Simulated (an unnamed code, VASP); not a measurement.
## Two plane-wave programs on Ca2Al2O3

INCAR

```
SYSTEM = Ca2Al2O3
PREC     = Accurate       ! precision mode
ENCUT    = 600            ! plane-wave cutoff, eV
EDIFF    = 1E-6           ! SCF threshold, eV
ISMEAR   = 0              ! smearing method
SIGMA    = 0.2            ! smearing width, eV
LREAL    = .False.        ! projectors in reciprocal space
LASPH    = .True.         ! aspherical terms in the spheres
NELM     = 60             ! most SCF steps
ALGO     = Normal         ! electronic algorithm
ISIF     = 3              ! what is computed and relaxed
LWAVE    = .False.        ! write WAVECAR
LCHARG   = .False.        ! write CHGCAR
GGA      = PE             ! functional
IBRION   = 2              ! ionic algorithm
NSW      = 80             ! ionic steps
EDIFFG   = -0.025         ! ionic threshold
KPAR     = 4
```

Contents of KPOINTS:

```
regular mesh
0
Gamma
  6 6 6
  0 0 0
```

POSCAR

```
Ca2Al2O3
1.0
    2.6753216881      1.5614598623      4.1218121462
   -2.7923787266      1.5534380703      4.2004028165
   -0.0654755949     -3.1521414550      4.1749945906
Ca Al O
2 2 3
Direct
   -0.0161200780      0.0086889022     -0.0479180284
    0.4871335627      0.5220867841      0.5163267615
    0.7516038693      0.7742050649      0.7990811208
    0.2844561125      0.1904983008      0.2825848057
    0.4804838114      1.0157308126      0.0183483321
   -0.0029793527      0.0166880603      0.4667950139
    1.0154220748      0.4721020751     -0.0352180056
```

Input for the unnamed code:

```yaml
crystal:
  lattice:
    - [2.6753216881, 1.5614598623, 4.1218121462]
    - [-2.7923787266, 1.5534380703, 4.2004028165]
    - [-0.0654755949, -3.152141455, 4.1749945906]
  atoms:
    - { symbol: Ca, position: [-0.016120078, 0.0086889022, -0.0479180284] }
    - { symbol: Ca, position: [0.4871335627, 0.5220867841, 0.5163267615] }
    - { symbol: Al, position: [0.7516038693, 0.7742050649, 0.7990811208] }
    - { symbol: Al, position: [0.2844561125, 0.1904983008, 0.2825848057] }
    - { symbol: O, position: [0.4804838114, 1.0157308126, 0.0183483321] }
    - { symbol: O, position: [-0.0029793527, 0.0166880603, 0.4667950139] }
    - { symbol: O, position: [1.0154220748, 0.4721020751, -0.0352180056] }
basis:
  ecutwfc: 420
kpoints:
  mp_grid: { grid: [6, 6, 6] }
hamiltonian:
  xc: pbe
scf:
  occupations: { method: gaussian, width: 0.2 }
  lower_state_search: "off"
output:
  forces: true
  stress: true
  eigenvalues: true
relax:
  adjacent_minimum: "off"
  f_tol: 0.025
  max_steps: 60
  cell: { stress_tol: 0.25 }
```

Change from the starting cell: cell x1, atoms moved at random (sigma 0.15 Å) and cell strained at random (1.5 %), then relaxed without symmetry.

Alike in both runs: task relaxation of cell and atoms; functional PBE; k mesh 6 × 6 × 6; occupations gaussian, width 0.2 eV; no spin polarisation.

```csv
,VASP,unnamed code
version,VASP 6.6.1,unnamed code
potentials or method,"VASP PAW PBE potentials, release 64 (Ca_sv, Al, O)","scalar-relativistic, plane waves, PAW"
plane-wave cutoff (eV),600,420
valence electrons in the cell,44,44
```

|  | VASP | unnamed code | unnamed code less VASP |
| --- | --- | --- | --- |
| gap on the k mesh at the Fermi level, each at its own relaxed structure (eV) | none | none | - |
| relaxed volume (Å³/atom) | 15.06 | 15.06 | -0.003 |
| relaxed length of the cell vector where the two differ most in proportion (Å) | 5.214 | 5.223 | +0.0093 |

A gap of «none» marks a metal or a gap that the smearing closes.

Run times:

- unnamed code: 119 s of wall time on 1 thread of an Intel Xeon 6975P-C (Granite Rapids), started by `dft run input.yaml --threads 1 --pin off --max-ram 2560MiB --backend cpu --events-out ev --progress --plain --runs-dir out`.

Each time is that of a single run on a host shared with other jobs, which can slow it. The unnamed code's time covers its whole relaxation, of 7 steps. The unnamed code was a development build.
